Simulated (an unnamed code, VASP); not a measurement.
# CeTi in VASP and in the unnamed code

```
Ce Ti
1.0
     3.62871    0.00000    0.00000
     0.00000    3.62871    0.00000
     0.00000    0.00000    3.62871
Ce Ti
1 1
Direct
  0.00000 0.00000 0.00000
  0.50000 0.50000 0.50000
```

Alike in both runs: task single point; functional PBE; k mesh 5 × 5 × 5; occupations fermi-dirac, width 0.025 eV; no spin polarisation.

|  | VASP | unnamed code |
| --- | --- | --- |
| version | VASP 6.6.1 | unnamed code |
| potentials or method | VASP PAW PBE potentials, release 64 (Ce, Ti_sv), cutoff 500 eV | PAW plane waves |
| valence electrons in the cell | 24 | 24 |

The unnamed code gave:

| Property | Result |
| --- | --- |
| gap on the k mesh at the Fermi level (eV) | none |
| pressure (GPa) | -2.4 |

**Question.** Which values does VASP return?

**Answer.** gap on the k mesh at the Fermi level (eV): none; pressure (GPa): -2.6.

A gap of «none» marks a metal or a gap that the smearing closes. With one functional, cell and mesh, what is left measures potentials, basis and numerics.

Neither program's run includes spin-orbit coupling.

How long it took:

|  | VASP | unnamed code |
| --- | --- | --- |
| wall time | not given | 1.1 s |
| run on | 1 core | 1 thread |
| processor | Intel Xeon Platinum 8259CL (Skylake/Cascade Lake) | Arm Neoverse V2 |
| launch command | `mpirun -np 1 vasp_std > vasp.out` | `dft run input.yaml --threads 1 --pin off --max-ram 2560MiB --backend cpu --events-out ev --progress --plain --runs-dir out` |

Each run was timed once on a shared host, so it is rough. A time includes anything else that the run computed. The unnamed code was a development build. These times show the scale of the cost.
